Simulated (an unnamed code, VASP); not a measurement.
Br in VASP and in the unnamed code

Contents of INCAR:

```
ALGO = Fast ; EDIFF = 1E-7
ENCUT = 520 ; GGA = PE
ISIF = 2 ; ISMEAR = 0
IVDW = 12 ; LASPH = True
LCHARG = False ; LREAL = False
LWAVE = False ; NBANDS = 10
NELM = 100 ; PREC = Accurate
SIGMA = 0.15
```

Contents of KPOINTS:

```
k-points
0
Gamma
  22 22 22
```

File POSCAR:

```
Br
1.0
   -1.4690500000      1.4690500000      3.5532137791
    1.4690500000     -1.4690500000      3.5532137791
    1.4690500000      1.4690500000     -3.5532137791
Br
1
Direct
    0.0000000000      0.0000000000      0.0000000000
```

Input for the unnamed code:

```yaml
crystal:
  lattice:
    - [-1.46905, 1.46905, 3.5532137791]
    - [1.46905, -1.46905, 3.5532137791]
    - [1.46905, 1.46905, -3.5532137791]
  atoms:
    - { symbol: Br, position: [0.0, 0.0, 0.0] }
basis:
  ecutwfc: 420
kpoints:
  mp_grid: { grid: [22, 22, 22] }
hamiltonian:
  xc: pbe
  dispersion: d3bj
scf:
  occupations: { method: gaussian, width: 0.15 }
output:
  forces: true
  stress: true
  eigenvalues: true
```

Alike in both runs: task single point; functional PBE; dispersion D3(BJ); k mesh 22 × 22 × 22; occupations gaussian, width 0.15 eV; no spin polarisation.

|  | VASP | unnamed code |
| --- | --- | --- |
| version | VASP 6.6.1 | unnamed code |
| potentials or method | VASP PAW PBE potentials, release 64 (Br) | scalar-relativistic, plane waves, PAW |
| plane-wave cutoff (eV) | 520 | 420 |
| valence electrons in the cell | 7 | 7 |

```csv
,VASP,unnamed code,unnamed code less VASP
gap on the k mesh at the Fermi level (eV),none,none,-
pressure (GPa),-2.8,-2.8,-0.01
"traceless stress, the component that is largest in VASP (GPa)",2.83,2.83,+0.003
```

A gap of «none» marks a metal or a gap that the smearing closes.

Cost of the runs:

- unnamed code: 6.7 s of wall time on 1 thread of an Intel Xeon 6975P-C (Granite Rapids), started by `dft run input.yaml --threads 1 --pin off --max-ram 2048MiB --backend cpu --events-out ev --progress --plain --runs-dir out`.

Each time is that of a single run on a host shared with other jobs, which can slow it. A time includes anything else that the run computed. The unnamed code was a development build. These times show the scale of the cost.
